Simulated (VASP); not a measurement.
# Nd2AlO (Fd-3m) in VASP: single point with PBE

Aim: the single point of Nd2AlO with PBE.

Program: VASP 6.6.1. These are calculated values, not measurements. Logs are shortened: lines on timing, memory, paths and dates and some standing lists are left out, and cuts for length are marked.

## Step 1: The cell of the first run

The structure is cubic, space group Fd-3m (No. 227). The conventional cell has a = 10.352 Å, b = 10.352 Å, c = 10.352 Å, α = 90.00°, β = 90.00°, γ = 90.00°. Nd (site symmetry -3m) has 2 O at 2.24 Å within 3.0 Å. Al (site symmetry -43m) has 12 Nd at 4.29 Å and 4 Al at 4.48 Å and 10 O at 4.48 to 5.18 Å within 5.6 Å. Within 3.0 Å of O (site symmetry -43m) lie 4 Nd at 2.24 Å.

## Step 2: Single point, PBE

The input, POSCAR:

```
Nd2AlO
1.0
    0.0000000000      5.1758948435      5.1758948435
    5.1758948435      0.0000000000      5.1758948435
    5.1758948435      5.1758948435      0.0000000000
Nd Al O
4 2 2
Direct
    0.6250000000      0.6250000000      0.6250000000
    0.6250000000      0.6250000000      0.1250000000
    0.6250000000      0.1250000000      0.6250000000
    0.1250000000      0.6250000000      0.6250000000
    0.2500000000      0.2500000000      0.2500000000
    0.0000000000      0.0000000000      0.0000000000
    0.7500000000      0.7500000000      0.7500000000
    0.5000000000      0.5000000000      0.5000000000
```

The input, INCAR.step1:

```
SYSTEM = Nd2AlO
PREC = Accurate
ENCUT = 520
EDIFF = 1E-6
ISMEAR = 0
SIGMA = 0.1
LREAL = .False.
LASPH = .True.
NELM = 200
ALGO = Normal
ISIF = 2
LWAVE = .False.
LCHARG = .True.
LMAXMIX = 6
GGA = PE
NBANDS = 41
GGA_COMPAT = .False.
NEDOS = 2001
LORBIT = 11
```

The input, KPOINTS.step1:

```
regular mesh
0
Gamma
  6 6 6
  0 0 0
```

The input, INCAR.step2:

```
SYSTEM = Nd2AlO
PREC = Accurate
ENCUT = 520
EDIFF = 1E-6
ISMEAR = -5
SIGMA = 0.1
LREAL = .False.
LASPH = .True.
NELM = 200
ALGO = Normal
ISIF = 2
LWAVE = .False.
LCHARG = .False.
LMAXMIX = 6
GGA = PE
LORBIT = 11
NBANDS = 41
NEDOS = 1001
ICHARG = 11
GGA_COMPAT = .False.
```

The input, KPOINTS.step2:

```
regular mesh
0
Gamma
  9 9 9
  0 0 0
```

Potentials or basis: VASP PAW PBE potentials, release 64 (Nd_3, Al, O), 4f in core.

Run with:

```sh
$ cat potpaw_PBE.64/Nd_3/POTCAR potpaw_PBE.64/Al/POTCAR potpaw_PBE.64/O/POTCAR > POTCAR
$ cp INCAR.step1 INCAR
$ cp KPOINTS.step1 KPOINTS
$ mpirun -np 1 vasp_std > vasp.out
$ cp INCAR.step2 INCAR
$ cp KPOINTS.step2 KPOINTS
$ mpirun -np 1 vasp_std > vasp.out
```

OUTCAR:

```text
SYSTEM = Nd2AlO
   PREC = Accurate
   ENCUT = 520
   EDIFF = 1E-6
   ISMEAR = -5
   LREAL = .False.
   LASPH = .True.
   NELM = 200
   ISIF = 2
   GGA = PE
   LORBIT = 11
   ICHARG = 11

 ion  position               nearest neighbor table
   1  0.625  0.625  0.625-   7 2.24   8 2.24   4 3.66   2 3.66   3 3.66   2 3.66   3 3.66   4 3.66

   2  0.625  0.625  0.125-   7 2.24   8 2.24   1 3.66   1 3.66   3 3.66   4 3.66   3 3.66   4 3.66

   3  0.625  0.125  0.625-   7 2.24   8 2.24   1 3.66   2 3.66   1 3.66   2 3.66   4 3.66   4 3.66

   4  0.125  0.625  0.625-   7 2.24   8 2.24   1 3.66   2 3.66   3 3.66   1 3.66   2 3.66   3 3.66

   5  0.250  0.250  0.250-
   6  0.000  0.000  0.000-
   7  0.750  0.750  0.750-   1 2.24   2 2.24   3 2.24   4 2.24
   8  0.500  0.500  0.500-   1 2.24   2 2.24   3 2.24   4 2.24

  LATTYP: Found a face centered cubic cell.
 ALAT       =    10.3517896870

  Lattice vectors:

 A1 = (   0.0000000000,   5.1758948435,   5.1758948435)
 A2 = (   5.1758948435,   0.0000000000,   5.1758948435)
 A3 = (   5.1758948435,   5.1758948435,   0.0000000000)

Analysis of symmetry for initial positions (statically):
=====================================================================
 Subroutine PRICEL returns:
 Original cell was already a primitive cell.

 Routine SETGRP: Setting up the symmetry group for a
 face centered cubic supercell.

 Subroutine GETGRP returns: Found 48 space group operations
 (whereof 24 operations were pure point group operations)
 out of a pool of 48 trial point group operations.

The static configuration has the point symmetry T_d .
 The point group associated with its full space group is O_h .

Analysis of symmetry for dynamics (positions and initial velocities):
=====================================================================
 Subroutine PRICEL returns:
 Original cell was already a primitive cell.

 Routine SETGRP: Setting up the symmetry group for a
 face centered cubic supercell.

 Subroutine GETGRP returns: Found 48 space group operations
 (whereof 24 operations were pure point group operations)
 out of a pool of 48 trial point group operations.

The dynamic configuration has the point symmetry T_d .
 The point group associated with its full space group is O_h .

 Subroutine INISYM returns: Found 48 space group operations
 (whereof 24 operations are pure point group operations),
 and found     1 'primitive' translations

----------------------------------------------------------------------------------------

                                     Primitive cell

  volume of cell :     277.3233

  direct lattice vectors                    reciprocal lattice vectors
     0.000000000  5.175894844  5.175894844    -0.096601653  0.096601653  0.096601653
     5.175894844  0.000000000  5.175894844     0.096601653 -0.096601653  0.096601653
     5.175894844  5.175894844  0.000000000     0.096601653  0.096601653 -0.096601653

  length of vectors
     7.319820685  7.319820685  7.319820685     0.167318972  0.167318972  0.167318972

  position of ions in fractional coordinates (direct lattice)
     0.625000000  0.625000000  0.625000000
     0.625000000  0.625000000  0.125000000
     0.625000000  0.125000000  0.625000000
     0.125000000  0.625000000  0.625000000
     0.250000000  0.250000000  0.250000000
     0.000000000  0.000000000  0.000000000
     0.750000000  0.750000000  0.750000000
     0.500000000  0.500000000  0.500000000

  ion indices of the primitive-cell ions
   primitive index   ion index
                 1           1
                 2           2
                 3           3
                 4           4
                 5           5
                 6           6
                 7           7
                 8           8

----------------------------------------------------------------------------------------

 KPOINTS: regular mesh

Automatic generation of k-mesh.
 Grid dimensions read from file:
 generate k-points for:    9    9    9

 Generating k-lattice:

  Cartesian coordinates                     Fractional coordinates (reciprocal lattice)
    -0.010733517  0.010733517  0.010733517     0.111111111  0.000000000  0.000000000
     0.010733517 -0.010733517  0.010733517     0.000000000  0.111111111  0.000000000
     0.010733517  0.010733517 -0.010733517     0.000000000  0.000000000  0.111111111

  Length of vectors
     0.018590997  0.018590997  0.018590997

  Shift w.r.t. Gamma in fractional coordinates (k-lattice)
     0.000000000  0.000000000  0.000000000

 TETIRR: Found    115 inequivalent tetrahedra from     4374

 Subroutine IBZKPT returns following result:
 ===========================================

 Found     35 irreducible k-points:

 Following reciprocal coordinates:
            Coordinates               Weight
  0.000000  0.000000  0.000000      1.000000
  0.111111  0.000000  0.000000      8.000000
  0.222222  0.000000  0.000000      8.000000
  0.333333  0.000000  0.000000      8.000000
  0.444444  0.000000  0.000000      8.000000
  0.111111  0.111111  0.000000      6.000000
[... 16 lines left out ...]
 -0.333333  0.333333  0.000000     12.000000
  0.444444  0.444444  0.000000      6.000000
 [... further k-points ...]
   k-points           NKPTS =     35   k-points in BZ     NKDIM =     35   number of bands    NBANDS=     41
   number of dos      NEDOS =   1001   number of ions     NIONS =      8
   total plane-waves  NPLWV = 157464
   dimension x,y,z NGX =    54 NGY =   54 NGZ =   54
   dimension x,y,z NGXF=   108 NGYF=  108 NGZF=  108
   ions per type =               4   2   2
   NGX,Y,Z   is equivalent  to a cutoff of  12.26, 12.26, 12.26 a.u.
   NGXF,Y,Z  is equivalent  to a cutoff of  24.53, 24.53, 24.53 a.u.
 SYSTEM =  Nd2AlO
   PREC   = accura    normal or accurate (medium, high low for compatibility)
   ISTART =      0    job   : 0-new  1-cont  2-samecut
   ICHARG =     11    charge: 1-file 2-atom 10-const
   ISPIN  =      1    spin polarized calculation?
   LNONCOLLINEAR =      F non collinear calculations
   LSORBIT =      F    spin-orbit coupling
   LASPH  =      T    aspherical Exc in radial PAW
   ENCUT  =  520.0 eV  38.22 Ry    6.18 a.u.  13.61 13.61 13.61*2*pi/ulx,y,z
   NELM   =    200;   NELMIN=  2; NELMDL=  0     # of ELM steps
   EDIFF  = 0.1E-05   stopping-criterion for ELM
   LREAL  =      F    real-space projection
   EDIFFG = 0.1E-04   stopping-criterion for IOM
   NSW    =      0    number of steps for IOM
   IBRION =     -1    ionic relax: 0-MD 1-quasi-New 2-CG
   NFREE  =      0    steps in history (QN), initial steepest desc. (CG)
   ISIF   =      2    stress and relaxation
   ISYM   =      2    0-nonsym 1-usesym 2-fastsym
   POTIM  = 0.5000    time-step for ionic-motion
   TEBEG  =    0.0;   TEEND  =   0.0 temperature during run
   PSTRESS=    0.0 pullay stress
   NELECT =      62.0000    total number of electrons
   NUPDOWN=      -1.0000    fix difference up-down
   EMIN   =  10.00;   EMAX   =-10.00  energy-range for DOS
   EFERMI =   0.00;   METHOD = LEGACY
   ISMEAR =    -5;   SIGMA  =   0.10  broadening in eV -4-tet -1-fermi 0-gaus
   EFERMI_NEDOS =   21; number of points for ismear=-14 and -15
   IALGO  =     38    algorithm
   IMIX   =      4    mixing-type and parameters
     AMIX     =   0.40;   BMIX     =  1.00
     AMIX_MAG =   1.60;   BMIX_MAG =  1.00
  volume/ion in A,a.u.               =      34.67       233.93
  Fermi-wavevector in a.u.,A,eV,Ry     =   0.993596  1.877625 13.432128  0.987234
  Thomas-Fermi vector in A             =   2.125489
   LORBIT       =     11    0 simple, 1 ext, 2 COOP (PROOUT), +10 PAW based schemes
   GGA     = PE    functional components
   LHFCALC =     F    Hartree Fock is set to
   AEXX    =    0.0000 exact exchange contribution
   IVDW    =     0    specifies the selected vdW correction
   LEPSILON=     F    determine dielectric tensor
   LRPA    =     F    only Hartree local field effects (RPA)
 non-spin polarized calculation
 Fermi weights with tetrahedron method with Bloechl corrections
  energy-cutoff  :      520.00
  volume of cell :      277.32
 maximum number of plane-waves:      7511

 number of electron      62.0000006 magnetization

 Free energy of the ion-electron system (eV)
  ---------------------------------------------------
  ext. energy  EPLUGINS =         0.00000000
  ---------------------------------------------------
  free energy    TOTEN  =       -41.71395842 eV

  energy without entropy =      -41.71395842  energy(sigma->0) =      -41.71395842

 E-fermi :   2.1475     XC(G=0):  -8.2485

 val. band max:        2.1500925613   @ k =  -0.2222   0.1111   0.0000
 cond. band min:       2.1063028521   @ k =   0.4444   0.0000   0.0000
 fundamental gap:     -0.0437897091
 Fermi energy:         2.1474735247

 k-point     1 :       0.0000    0.0000    0.0000
  band No.  band energies     occupation
      1     -36.6583      2.00000
      2     -36.5366      2.00000
      3     -36.5366      2.00000
      4     -36.5366      2.00000
      5     -21.1418      2.00000
      6     -18.1234      2.00000
[... 33 lines left out ...]
     40       4.9324      0.00000
     41       5.0038      0.00000

 k-point     2 :       0.1111    0.0000    0.0000
  band No.  band energies     occupation
      1     -36.6557      2.00000
      2     -36.5394      2.00000
      3     -36.5366      2.00000
      4     -36.5366      2.00000
      5     -21.1085      2.00000
      6     -18.5308      2.00000
[... 962 lines left out ...]
      1     -36.6087      2.00000
      2     -36.5875      2.00000
      3     -36.5367      2.00000
      4     -36.5367      2.00000
      5     -20.4420      2.00000
      6     -20.0673      2.00000
[... 33 lines left out ...]
     40       3.9967      0.00000
     41       4.2612      0.00000

 [... further k-points ...]

------------------------ aborting loop because EDIFF is reached ----------------------------------------

  FORCE on cell =-STRESS in cart. coord.  units (eV):
  Direction    XX          YY          ZZ          XY          YZ          ZX
  --------------------------------------------------------------------------------------
  -------------------------------------------------------------------------------------
  Total        0.1442710      0.1442710      0.1442710      0.0000000      0.0000000      0.0000000
  in kB        0.8334956      0.8334956      0.8334956      0.0000000      0.0000000      0.0000000
  external PRESSURE =       0.8334956 kB  Pullay stress =       0.0000000 kB

 VOLUME and BASIS-vectors are now :
 -----------------------------------------------------------------------------
  energy-cutoff  :      520.00
  volume of cell :      277.32
      direct lattice vectors                 reciprocal lattice vectors
     0.000000000  5.175894844  5.175894844    -0.096601653  0.096601653  0.096601653
     5.175894844  0.000000000  5.175894844     0.096601653 -0.096601653  0.096601653
     5.175894844  5.175894844  0.000000000     0.096601653  0.096601653 -0.096601653

 POSITION                                       TOTAL-FORCE (eV/Angst)
 -----------------------------------------------------------------------------------
      6.46987      6.46987      6.46987         0.000000      0.000000      0.000000
      3.88192      3.88192      6.46987         0.000000      0.000000      0.000000
      3.88192      6.46987      3.88192         0.000000      0.000000      0.000000
      6.46987      3.88192      3.88192         0.000000      0.000000      0.000000
      2.58795      2.58795      2.58795         0.000000      0.000000      0.000000
      0.00000      0.00000      0.00000        -0.000000     -0.000000     -0.000000
      7.76384      7.76384      7.76384         0.000000     -0.000000      0.000000
      5.17589      5.17589      5.17589        -0.000000      0.000000     -0.000000
 -----------------------------------------------------------------------------------
    total drift:                               -0.000000     -0.000000      0.000000

  FREE ENERGIE OF THE ION-ELECTRON SYSTEM (eV)
  ---------------------------------------------------
  free  energy   TOTEN  =       -41.7139584206 eV

  energy  without entropy=      -41.7139584206  energy(sigma->0) =      -41.71395842

 total charge

# of ion       s       p       d       tot
------------------------------------------
    1        2.109   5.848   0.867   8.824
    2        2.109   5.848   0.867   8.824
    3        2.109   5.848   0.867   8.824
    4        2.109   5.848   0.867   8.824
    5        0.506   0.183   0.000   0.689
    6        0.506   0.183   0.000   0.689
    7        1.582   3.523   0.000   5.105
    8        1.582   3.523   0.000   5.105
--------------------------------------------------
tot         12.611  30.805   3.468  46.883
```

It took 5.2 min on 1 thread of Intel Xeon 6975P-C (Granite Rapids), shared host; peak memory 0.57 GiB.

What came out:

```
Valence electrons inside the program's atomic spheres : Nd 8.82; Al 0.69; O 5.11
```

Caveat: spin-orbit coupling is left out, which moves the levels of the heavy elements; the 4f electrons are frozen in the core, so they carry no moment and show no levels; the run has no spin polarisation; tetrahedron occupations give inexact forces and stress in metals.
